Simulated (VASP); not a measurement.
Write the native input for VASP 6.6.1 that does the following.

```
Task                   : single point
Functional             : PBEsol
Potentials or basis    : VASP PAW PBE potentials, release 64 (Al, O)
Cutoff                 : 520 eV
k mesh                 : 2 × 2 × 2
Occupations            : fermi-dirac, width 0.15 eV
Spin                   : no spin polarisation
Dipole correction      : no
Further INCAR settings : LREAL = Auto; ALGO = Normal; EDIFF = 1e-06; NBANDS = 73
```

The structure of Al32O (a cell with a defect) lies in POSCAR:

```
Al32O
1.0
    8.1000000000      0.0000000000      0.0000000000
    0.0000000000      8.1000000000      0.0000000000
    0.0000000000      0.0000000000      8.1000000000
Al O
32 1
Direct
    0.5009487654     -0.0024776543     -0.0000218519
    0.7494245679      0.2428330864     -0.0011740741
    0.7512955556     -0.0014003704      0.2493346914
    0.0017746914      0.0014449383      0.0001367901
    0.2587529630      0.2505188889      0.0087656790
    0.5121992593      0.5017440741      0.0049876543
    0.7458086420      0.7599287654     -0.0019902469
    0.2499318519     -0.0024796296      0.2509927160
    0.5027422222      0.2474269136      0.2527897531
    0.7449698765      0.4978956790      0.2579588889
    0.4992813580     -0.0013928395      0.5013600000
    0.7447417284      0.2460758025      0.4948095062
    0.7406188889     -0.0040645679      0.7477982716
   -0.0275345679      0.5095418519      0.0086100000
    0.2538012346      0.7519924691      0.0038156790
    0.0005381481      0.2508660494      0.2533302469
    0.2549739506      0.5017620988      0.2623506173
    0.5024562963      0.7525916049      0.2524903704
   -0.0022666667     -0.0040635802      0.4906867901
    0.2487709877      0.2428109877      0.4995017284
    0.5079580247      0.4978820988      0.4950348148
    0.7477300000      0.7509788889      0.4977865432
    0.2501016049      0.0014587654      0.7518295062
    0.5032258025      0.2508982716      0.7506176543
    0.7484207407      0.4994097531      0.7451385185
    0.0016334568      0.7491427160      0.2502948148
   -0.0049445679      0.4993980247      0.4984969136
    0.2479553086      0.7599912346      0.4958514815
   -0.0079956790      0.2411201235      0.7420269136
    0.2585337037      0.5095372840      0.7224493827
    0.5002285185      0.7491251852      0.7517088889
   -0.0051745679      0.7613544444      0.7448592593
    0.1396595062      0.4090922222      0.8896134568
```

The input as run:

INCAR

```
SYSTEM = Al32O
ALGO = Normal
EDIFF = 1E-6
ENCUT = 520
GGA = PS
ISIF = 2
ISMEAR = -1
LASPH = .TRUE.
LCHARG = .FALSE.
LREAL = Auto
LWAVE = .FALSE.
NBANDS = 73
NELM = 60
PREC = Accurate
SIGMA = 0.15
```

KPOINTS

```
k-points
0
G
  2 2 2
  0 0 0
```

Potentials or basis: VASP PAW PBE potentials, release 64 (Al, O).

Launch:

```console
$ cat potpaw_PBE.64/Al/POTCAR potpaw_PBE.64/O/POTCAR > POTCAR
$ mpirun -np 1 vasp_std > vasp.out
```

It gave:

```
Pressure               : -0.6 GPa
Largest force          : 1.048 eV/Å
Band gap on the k mesh : zero (bands 51 and 52 overlap by 0.86 eV)
```

Caveat: the k points lie up to 0.39 Å⁻¹ apart, too coarse for converged energies and pressures of a metal; the PAW data sets were made with another functional, which shifts forces and pressure a little.

Run time: 4.2 min on 1 thread of Intel(R) Xeon(R) 6975P-C (Granite Rapids), on a shared host, peak memory 0.56 GiB.
